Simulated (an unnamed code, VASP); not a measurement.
**TePb in VASP and in the unnamed code**

File INCAR:

```
SYSTEM = TePb
PREC = Accurate ; ENCUT = 520
EDIFF = 1E-6 ; ISMEAR = -1
SIGMA = 0.02 ; LREAL = .FALSE.
LASPH = .TRUE. ; NELM = 60
ALGO = Normal ; ISIF = 2
LWAVE = .FALSE. ; LCHARG = .TRUE.
GGA = PE ; LELF = .TRUE.
LVHAR = .TRUE. ; NBANDS = 17
```

File KPOINTS:

```
Automatic mesh
0
G
  8 8 8
  0 0 0
```

File POSCAR:

```
TePb
1.0
   -0.1250492235      3.1427876285      3.1427876285
    3.1427876285     -0.1250492235      3.1427876285
    3.1427876285      3.1427876285     -0.1250492235
Pb Te
1 1
Direct
    0.0000000000      0.0000000000      0.0000000000
    0.5000000000      0.5000000000      0.5000000000
```

Input for the unnamed code:

```yaml
crystal:
  lattice:
    - [-0.1250492235, 3.1427876285, 3.1427876285]
    - [3.1427876285, -0.1250492235, 3.1427876285]
    - [3.1427876285, 3.1427876285, -0.1250492235]
  atoms:
    - { symbol: Pb, position: [0.0, 0.0, 0.0] }
    - { symbol: Te, position: [0.5, 0.5, 0.5] }
kpoints:
  mp_grid: { grid: [8, 8, 8] }
  band_path:
    path:
      - [0.0, 0.0, 0.0]
      - [0.5, 0.0, 0.5]
      - [0.625, 0.25, 0.625]
      - [0.375, 0.375, 0.75]
      - [0.5, 0.5, 0.5]
      - [0.5, 0.25, 0.75]
      - [0.0, 0.0, 0.5]
    npoints: 1
hamiltonian:
  xc: pbe
scf:
  occupations: { method: fermi_dirac, width: 0.02 }
  n_extra_bands: 4
output:
  forces: true
  stress: true
  eigenvalues: true
```

Change from the starting cell: shear_111 strain -5.7%.

Alike in both runs: task single point; functional PBE; k mesh 8 × 8 × 8; occupations fermi-dirac, width 0.02 eV; no spin polarisation.

```csv
,VASP,unnamed code
version,VASP 6.6.1,unnamed code
potentials or method,"VASP PAW PBE potentials, release 64 (Pb_d, Te)","plane waves, PAW"
plane-wave cutoff (eV),520,420
valence electrons in the cell,20,30
```

```tsv
	VASP	unnamed code	unnamed code less VASP
pressure (GPa)	3.3	3.4	+0.06
traceless stress, the component that is largest in VASP (GPa)	0.50	0.50	-0.001
```

VASP's potentials hold 20 valence electrons a cell and the unnamed code's 30, so a difference there can come from the potentials and not from the codes.

Neither program's run includes spin-orbit coupling.

Run times:

|  | VASP | unnamed code |
| --- | --- | --- |
| wall time | not given | 2.8 s |
| run on | 1 core | 4 threads |
| processor | Intel Xeon 6975P-C (Granite Rapids) | Arm Neoverse N1 |
| launch command | `mpirun -np 1 vasp_std > vasp.out` | `dft run input.yaml --threads 4 --pin off --max-ram 3686MiB --backend cpu --events-out ev --progress --plain --runs-dir out` |

Each run was timed once on a host shared with other jobs, which can slow it. A run may also have computed things that aren't shown. The unnamed code was a development build.
